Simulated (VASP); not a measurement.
Set up this calculation in VASP 6.6.1, as the native input.

| Item | Value |
| --- | --- |
| Task | relaxation of cell and atoms |
| Functional | PBE |
| Potentials or basis | VASP PAW PBE potentials, release 64 (Be, Te, Se) |
| Cutoff | 600 eV |
| k mesh | 3 × 3 × 2 |
| Occupations | gaussian, width 0.15 eV |
| Spin | no spin polarisation |
| Dipole correction | no |
| Further INCAR settings | ALGO = Normal; EDIFF = 1e-07; IBRION = 2; EDIFFG = -0.08; NSW = 36; ISIF = 3 |

The structure of Be3TeSe2 lies in POSCAR:

```
Be3TeSe2
1.0
    4.3015776200      0.0000000000      0.0000000000
   -2.1507888100      3.7252755000      0.0000000000
    0.0000000000      0.0000000000      6.7779030800
Be Te Se
3 1 2
Direct
    0.3333333300      0.6666666700      0.5000000000
    0.6666666700      0.3333333300      0.5000000000
    0.0000000000      0.0000000000      0.0000000000
    0.0000000000      0.0000000000      0.5000000000
    0.3333333300      0.6666666700      0.0000000000
    0.6666666700      0.3333333300      0.0000000000
```

The cell was generated, and may not be a known phase.

The input as run:

INCAR

```
SYSTEM = Be3TeSe2
PREC = Accurate
ENCUT = 600
EDIFF = 1E-7
ISMEAR = 0
SIGMA = 0.15
LREAL = .False.
LASPH = .True.
NELM = 120
ALGO = Normal
ISIF = 3
LWAVE = .False.
LCHARG = .False.
GGA = PE
IBRION = 2
NSW = 36
EDIFFG = -0.08
GGA_COMPAT = .False.
NELMIN = 4
```

KPOINTS

```
Automatic mesh
0
Gamma
  3 3 2
  0 0 0
```

Potentials or basis: VASP PAW PBE potentials, release 64 (Be, Te, Se).

The run is started by

```bash
$ cat potpaw_PBE.64/Be/POTCAR potpaw_PBE.64/Te/POTCAR potpaw_PBE.64/Se/POTCAR > POTCAR
$ mpirun -np 1 vasp_std > vasp.out
```

It gave:

| Item | Value |
| --- | --- |
| Relaxed volume | 16.55 Å³/atom |
| Relaxed cell | a = 4.911 Å, b = 4.911 Å, c = 4.753 Å, α = 90.00°, β = 90.00°, γ = 120.00° |
| Space group after relaxing (to 0.1 Å) | P6/mmm (No. 191) |
| Energy gained by relaxing | 475.4 meV/atom |
| Ionic steps | 16 |
| Pressure after relaxing | 0.0 GPa |
| Band gap on the k mesh | zero (bands 12 and 13 overlap by 1.07 eV) |

Caveat: the k points lie up to 0.66 Å⁻¹ apart in the final cell, too coarse for converged energies and pressures of a metal; a cell axis changed by over 15 % at a fixed basis, so the end point is rough; spin-orbit coupling is left out, which moves the levels of the heavy elements.

Wall time 6.6 min on 1 thread of Intel Xeon 8481C (shared host), peak memory 0.27 GiB.
